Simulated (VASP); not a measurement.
# Ba (Pm-3m) in VASP: single point with r2SCAN

Aim: the single point of Ba with r2SCAN.

Everything below comes from runs of VASP 6.6.1. Logs are shortened: lines on timing, memory, paths and dates and some standing lists are left out, and cuts for length are marked.

## (1) The cell of the first run

Symmetry: Pm-3m, No. 221, cubic system. The conventional cell has a = 3.921 Å, b = 3.921 Å, c = 3.921 Å, α = 90.00°, β = 90.00°, γ = 90.00°. Ba (site symmetry m-3m) has 6 Ba at 3.92 Å within 5.1 Å.

This isn't the form of Ba at room conditions, which is bcc.

## (2) Single point, r2SCAN

POSCAR reads:

```
Ba
1.0
    3.9211131631      0.0000000000      0.0000000000
    0.0000000000      3.9211131631      0.0000000000
    0.0000000000      0.0000000000      3.9211131631
Ba
1
Direct
    0.0000000000      0.0000000000      0.0000000000
```

INCAR.step1 reads:

```
SYSTEM = Ba
PREC = Accurate
ENCUT = 550
ISMEAR = -1
SIGMA = 0.05
LREAL = .FALSE.
LASPH = .TRUE.
NELM = 120
NBANDS = 11
GGA = PE
ALGO = Normal
EDIFF = 1E-5
LWAVE = .TRUE.
LCHARG = .FALSE.
GGA_COMPAT = .FALSE.
```

INCAR.step2 reads:

```
SYSTEM = Ba
PREC = Accurate
ENCUT = 550
EDIFF = 1E-6
ISMEAR = -1
SIGMA = 0.05
LREAL = .FALSE.
LASPH = .TRUE.
NELM = 120
ALGO = Normal
ISIF = 2
LWAVE = .FALSE.
LCHARG = .TRUE.
METAGGA = R2SCAN
LMIXTAU = .TRUE.
LELF = .TRUE.
LVHAR = .TRUE.
NBANDS = 11
ISTART = 1
GGA_COMPAT = .FALSE.
```

KPOINTS reads:

```
Automatic mesh
0
G
  6 6 6
  0 0 0
```

Potentials or basis: VASP PAW PBE potentials, release 64 (Ba_sv).

Started as:

```console
$ cat potpaw_PBE.64/Ba_sv/POTCAR > POTCAR
$ cp INCAR.step1 INCAR
$ mpirun -np 1 vasp_std > vasp.out
$ cp INCAR.step2 INCAR
$ mpirun -np 1 vasp_std > vasp.out
```

OUTCAR:

```text
SYSTEM = Ba
   PREC = Accurate
   ENCUT = 550
   EDIFF = 1E-6
   ISMEAR = -1
   LREAL = .FALSE.
   LASPH = .TRUE.
   NELM = 120
   ISIF = 2
   METAGGA = R2SCAN
   ISTART = 1

 ion  position               nearest neighbor table
   1  0.000  0.000  0.000-

  LATTYP: Found a simple cubic cell.
 ALAT       =     3.9211131631

  Lattice vectors:

 A1 = (   3.9211131631,   0.0000000000,   0.0000000000)
 A2 = (   0.0000000000,   3.9211131631,   0.0000000000)
 A3 = (   0.0000000000,   0.0000000000,   3.9211131631)

Analysis of symmetry for initial positions (statically):
=====================================================================
 Subroutine PRICEL returns:
 Original cell was already a primitive cell.

 Routine SETGRP: Setting up the symmetry group for a
 simple cubic supercell.

 Subroutine GETGRP returns: Found 48 space group operations
 (whereof 48 operations were pure point group operations)
 out of a pool of 48 trial point group operations.

The static configuration has the point symmetry O_h .

Analysis of symmetry for dynamics (positions and initial velocities):
=====================================================================
 Subroutine PRICEL returns:
 Original cell was already a primitive cell.

 Routine SETGRP: Setting up the symmetry group for a
 simple cubic supercell.

 Subroutine GETGRP returns: Found 48 space group operations
 (whereof 48 operations were pure point group operations)
 out of a pool of 48 trial point group operations.

The dynamic configuration has the point symmetry O_h .

 Subroutine INISYM returns: Found 48 space group operations
 (whereof 48 operations are pure point group operations),
 and found     1 'primitive' translations

----------------------------------------------------------------------------------------

                                     Primitive cell

  volume of cell :      60.2876

  direct lattice vectors                    reciprocal lattice vectors
     3.921113163  0.000000000  0.000000000     0.255029620  0.000000000  0.000000000
     0.000000000  3.921113163  0.000000000     0.000000000  0.255029620  0.000000000
     0.000000000  0.000000000  3.921113163     0.000000000  0.000000000  0.255029620

  length of vectors
     3.921113163  3.921113163  3.921113163     0.255029620  0.255029620  0.255029620

  position of ions in fractional coordinates (direct lattice)
     0.000000000  0.000000000  0.000000000

  ion indices of the primitive-cell ions
   primitive index   ion index
                 1           1

----------------------------------------------------------------------------------------

 KPOINTS: Automatic mesh

Automatic generation of k-mesh.
 Grid dimensions read from file:
 generate k-points for:    6    6    6

 Generating k-lattice:

  Cartesian coordinates                     Fractional coordinates (reciprocal lattice)
     0.042504937  0.000000000  0.000000000     0.166666667  0.000000000  0.000000000
     0.000000000  0.042504937  0.000000000     0.000000000  0.166666667  0.000000000
     0.000000000  0.000000000  0.042504937     0.000000000  0.000000000  0.166666667

  Length of vectors
     0.042504937  0.042504937  0.042504937

  Shift w.r.t. Gamma in fractional coordinates (k-lattice)
     0.000000000  0.000000000  0.000000000

 Subroutine IBZKPT returns following result:
 ===========================================

 Found     20 irreducible k-points:

 Following reciprocal coordinates:
            Coordinates               Weight
  0.000000  0.000000  0.000000      1.000000
  0.166667  0.000000  0.000000      6.000000
  0.333333  0.000000  0.000000      6.000000
  0.500000  0.000000  0.000000      3.000000
  0.166667  0.166667  0.000000     12.000000
  0.333333  0.166667  0.000000     24.000000
[... 12 lines left out ...]
  0.500000  0.500000  0.333333      6.000000
  0.500000  0.500000  0.500000      1.000000
   k-points           NKPTS =     20   k-points in BZ     NKDIM =     20   number of bands    NBANDS=     11
   number of dos      NEDOS =    301   number of ions     NIONS =      1
   total plane-waves  NPLWV =  27000
   dimension x,y,z NGX =    30 NGY =   30 NGZ =   30
   dimension x,y,z NGXF=    60 NGYF=   60 NGZF=   60
   ions per type =               1
   NGX,Y,Z   is equivalent  to a cutoff of  12.72, 12.72, 12.72 a.u.
   NGXF,Y,Z  is equivalent  to a cutoff of  25.44, 25.44, 25.44 a.u.
 SYSTEM =  Ba
   PREC   = accura    normal or accurate (medium, high low for compatibility)
   ISTART =      1    job   : 0-new  1-cont  2-samecut
   ICHARG =      0    charge: 1-file 2-atom 10-const
   ISPIN  =      1    spin polarized calculation?
   LNONCOLLINEAR =      F non collinear calculations
   LSORBIT =      F    spin-orbit coupling
   LASPH  =      T    aspherical Exc in radial PAW
   ENCUT  =  550.0 eV  40.42 Ry    6.36 a.u.   7.50  7.50  7.50*2*pi/ulx,y,z
   NELM   =    120;   NELMIN=  2; NELMDL=  0     # of ELM steps
   EDIFF  = 0.1E-05   stopping-criterion for ELM
   LREAL  =      F    real-space projection
   EDIFFG = 0.1E-04   stopping-criterion for IOM
   NSW    =      0    number of steps for IOM
   IBRION =     -1    ionic relax: 0-MD 1-quasi-New 2-CG
   NFREE  =      0    steps in history (QN), initial steepest desc. (CG)
   ISIF   =      2    stress and relaxation
   ISYM   =      2    0-nonsym 1-usesym 2-fastsym
   POTIM  = 0.5000    time-step for ionic-motion
   TEBEG  =    0.0;   TEEND  =   0.0 temperature during run
   PSTRESS=    0.0 pullay stress
   NELECT =      10.0000    total number of electrons
   NUPDOWN=      -1.0000    fix difference up-down
   EMIN   =  10.00;   EMAX   =-10.00  energy-range for DOS
   EFERMI =   0.00;   METHOD = LEGACY
   ISMEAR =    -1;   SIGMA  =   0.05  broadening in eV -4-tet -1-fermi 0-gaus
   EFERMI_NEDOS =   21; number of points for ismear=-14 and -15
   IALGO  =     38    algorithm
   IMIX   =      4    mixing-type and parameters
     AMIX     =   0.40;   BMIX     =  1.00
     AMIX_MAG =   1.60;   BMIX_MAG =  1.00
  volume/ion in A,a.u.               =      60.29       406.84
  Fermi-wavevector in a.u.,A,eV,Ry     =   0.899495  1.699799 11.008357  0.809091
  Thomas-Fermi vector in A             =   2.022336
   LORBIT       =      0    0 simple, 1 ext, 2 COOP (PROOUT), +10 PAW based schemes
   METAGGA = R2SCAN    functional components
   LHFCALC =     F    Hartree Fock is set to
   AEXX    =    0.0000 exact exchange contribution
   IVDW    =     0    specifies the selected vdW correction
   LEPSILON=     F    determine dielectric tensor
   LRPA    =     F    only Hartree local field effects (RPA)
 non-spin polarized calculation
  energy-cutoff  :      550.00
  volume of cell :       60.29
 maximum number of plane-waves:      1791
 NGX is ok and might be reduce to    30

 number of electron      10.0000001 magnetization

 Free energy of the ion-electron system (eV)
  ---------------------------------------------------
  ext. energy  EPLUGINS =         0.00000000
  ---------------------------------------------------
  free energy    TOTEN  =       -26.16920423 eV

  energy without entropy =      -26.16118455  energy(sigma->0) =      -26.16519439

 E-fermi :   1.8755     XC(G=0):  -7.9607

 val. band max:        1.8173832681   @ k =   0.5000   0.1667   0.1667
 cond. band min:       1.9569759641   @ k =   0.5000   0.1667   0.0000
 fundamental gap:      0.1395926961
 Fermi energy:         1.8754824130

 k-point     1 :       0.0000    0.0000    0.0000
  band No.  band energies     occupation
      1     -28.4017      2.00000
      2     -12.8064      2.00000
      3     -12.8064      2.00000
      4     -12.8064      2.00000
      5      -0.8707      2.00000
      6       2.0085      0.13078
      7       2.0085      0.13078
      8       7.0520      0.00000
      9       7.0520      0.00000
     10       7.0520      0.00000
     11      10.0315      0.00000

 k-point     2 :       0.1667    0.0000    0.0000
  band No.  band energies     occupation
      1     -28.3851      2.00000
      2     -13.0114      2.00000
      3     -12.7883      2.00000
      4     -12.7883      2.00000
      5      -0.4480      2.00000
      6       2.1481      0.00853
      7       2.4238      0.00003
      8       6.1667      0.00000
      9       6.1667      0.00000
     10       7.1177      0.00000
     11       8.6483      0.00000

 k-point     3 :       0.3333    0.0000    0.0000
  band No.  band energies     occupation
      1     -28.3515      2.00000
      2     -13.3918      2.00000
      3     -12.7517      2.00000
      4     -12.7517      2.00000
      5       0.5145      2.00000
      6       2.4671      0.00001
      7       2.9262      0.00000
      8       5.0865      0.00000
      9       5.0865      0.00000
     10       7.2559      0.00000
     11       7.9756      0.00000

 k-point     4 :       0.5000    0.0000    0.0000
  band No.  band energies     occupation
      1     -28.3345      2.00000
      2     -13.5695      2.00000
      3     -12.7332      2.00000
      4     -12.7332      2.00000
      5       1.2842      1.99999
      6       2.5591      0.00000
      7       2.6536      0.00000
      8       4.6799      0.00000
      9       4.6799      0.00000
     10       7.3287      0.00000
     11       9.1014      0.00000

 k-point     5 :       0.1667    0.1667    0.0000
  band No.  band energies     occupation
      1     -28.3686      2.00000
      2     -13.0013      2.00000
      3     -12.9786      2.00000
      4     -12.7705      2.00000
      5      -0.0432      2.00000
      6       2.3974      0.00006
      7       2.7314      0.00000
      8       5.2076      0.00000
      9       6.0957      0.00000
     10       6.4723      0.00000
     11       9.4070      0.00000
[... 155 lines left out ...]
 k-point    17 :       0.3333    0.3333    0.3333
  band No.  band energies     occupation
      1     -28.2549      2.00000
      2     -13.2520      2.00000
      3     -13.2258      2.00000
      4     -13.2258      2.00000
      5       1.5387      1.99763
      6       2.6499      0.00000
      7       2.6499      0.00000
      8       5.6603      0.00000
      9       5.6603      0.00000
     10       6.1026      0.00000
     11       8.2769      0.00000

 k-point    18 :       0.5000    0.3333    0.3333
  band No.  band energies     occupation
      1     -28.2388      2.00000
      2     -13.3988      2.00000
      3     -13.2170      2.00000
      4     -13.2006      2.00000
      5       1.5171      1.99846
      6       2.2426      0.00129
      7       2.5721      0.00000
      8       5.7430      0.00000
      9       6.0776      0.00000
     10       7.5516      0.00000
     11       8.3745      0.00000

 k-point    19 :       0.5000    0.5000    0.3333
  band No.  band energies     occupation
      1     -28.2228      2.00000
      2     -13.3709      2.00000
      3     -13.3709      2.00000
      4     -13.1838      2.00000
      5       1.4013      1.99985
      6       2.2086      0.00255
      7       2.2086      0.00255
      8       5.9989      0.00000
      9       6.7521      0.00000
     10       8.6673      0.00000
     11       8.8193      0.00000

 k-point    20 :       0.5000    0.5000    0.5000
  band No.  band energies     occupation
      1     -28.2070      2.00000
      2     -13.3438      2.00000
      3     -13.3438      2.00000
      4     -13.3438      2.00000
      5       1.7598      1.81998
      6       1.7598      1.81998
      7       1.7598      1.81998
      8       5.8655      0.00000
      9       8.7148      0.00000
     10       8.7148      0.00000
     11       9.3643      0.00000

------------------------ aborting loop because EDIFF is reached ----------------------------------------

  FORCE on cell =-STRESS in cart. coord.  units (eV):
  Direction    XX          YY          ZZ          XY          YZ          ZX
  --------------------------------------------------------------------------------------
  -------------------------------------------------------------------------------------
  Total        0.0464356      0.0464356      0.0464356      0.0000000      0.0000000      0.0000000
  in kB        1.2340518      1.2340518      1.2340518      0.0000000      0.0000000      0.0000000
  external PRESSURE =       1.2340518 kB  Pullay stress =       0.0000000 kB

 VOLUME and BASIS-vectors are now :
 -----------------------------------------------------------------------------
  energy-cutoff  :      550.00
  volume of cell :       60.29
      direct lattice vectors                 reciprocal lattice vectors
     3.921113163  0.000000000  0.000000000     0.255029620  0.000000000  0.000000000
     0.000000000  3.921113163  0.000000000     0.000000000  0.255029620  0.000000000
     0.000000000  0.000000000  3.921113163     0.000000000  0.000000000  0.255029620

 POSITION                                       TOTAL-FORCE (eV/Angst)
 -----------------------------------------------------------------------------------
      0.00000      0.00000      0.00000         0.000000      0.000000      0.000000
 -----------------------------------------------------------------------------------
    total drift:                               -0.000000      0.000000     -0.000000

  FREE ENERGIE OF THE ION-ELECTRON SYSTEM (eV)
  ---------------------------------------------------
  free  energy   TOTEN  =       -26.1692042333 eV

  energy  without entropy=      -26.1611845509  energy(sigma->0) =      -26.16519439
```

It took 55 s on 1 thread of Intel Xeon 8481C, shared host; peak memory 0.17 GiB.

What came out:

- Free energy: -26.1692 eV
- Pressure: 0.1 GPa
- Band gap on the k mesh: zero (bands 5 and 6 overlap by 0.06 eV)

Levels at points of the mesh, in eV from the Fermi level:
| k point | band 2 | band 3 | band 4 | band 5 | band 6 | band 7 | band 8 | band 9 |
| --- | --- | --- | --- | --- | --- | --- | --- | --- |
| (0.00, 0.00, 0.00) | -14.68 | -14.68 | -14.68 | -2.75 | 0.13 | 0.13 | 5.18 | 5.18 |
| (0.50, 0.00, 0.00) | -15.44 | -14.61 | -14.61 | -0.59 | 0.68 | 0.78 | 2.80 | 2.80 |
| (0.50, 0.50, 0.00) | -15.33 | -15.33 | -14.54 | -1.20 | 0.94 | 3.35 | 3.35 | 3.57 |
| (0.50, 0.50, 0.50) | -15.22 | -15.22 | -15.22 | -0.12 | -0.12 | -0.12 | 3.99 | 6.84 |

Caveat: the PAW data sets were made with another functional, which shifts forces and pressure a little; spin-orbit coupling is left out, which moves the levels of the heavy elements.

The gap in the log of VASP goes by the Fermi energy; the results here count the filled bands.